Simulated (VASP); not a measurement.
# ZnSe: single point with r2SCAN

The system is ZnSe.

```
Zn Se
1.0
     0.00000    2.65876    2.65876
     2.65876    0.00000    2.65876
     2.65876    2.65876    0.00000
Zn Se
1 1
Direct
  0.00000 0.00000 0.00000
  0.50000 0.50000 0.50000
```

```yaml
Program: VASP 6.6.1
Task: single point
Functional: r2SCAN
Potentials_or_basis: VASP PAW PBE potentials, release 64 (Zn, Se)
Cutoff: 550 eV
k_mesh: 8 × 8 × 8
Occupations: fermi-dirac, width 0.02 eV
Spin: no spin polarisation
Dipole_correction: no
Further_INCAR_settings: ALGO = Normal; EDIFF = 1e-06; NBANDS = 16
```

```
Pressure               : 0.1 GPa
Band gap on the k mesh : zero (bands 9 and 10 overlap by 0.65 eV)
```

Levels at points of the mesh, in eV from the Fermi level:
```tsv
k point	band 6	band 7	band 8	band 9	band 10	band 11	band 12	band 13
(0.00, 0.00, 0.00)	-6.89	-0.55	-0.55	-0.55	1.50	9.08	9.08	9.08
(0.50, 0.00, 0.00)	-6.78	-5.88	-0.18	-0.18	3.87	5.40	5.40	6.98
(0.50, 0.50, 0.00)	-6.41	-5.31	-2.62	-2.62	-0.69	5.34	12.27	12.27
```

Wall time 88 s on 1 thread of AMD EPYC 7R43 64-Core Processor (Zen 3), with other jobs on the host, peak memory 0.14 GiB.

Caveat: the structure was generated, so it needn't be the stable form of ZnSe; semilocal functionals underestimate gaps, and a narrow one can read as zero; the PAW data sets were made with another functional, which shifts forces and pressure a little.
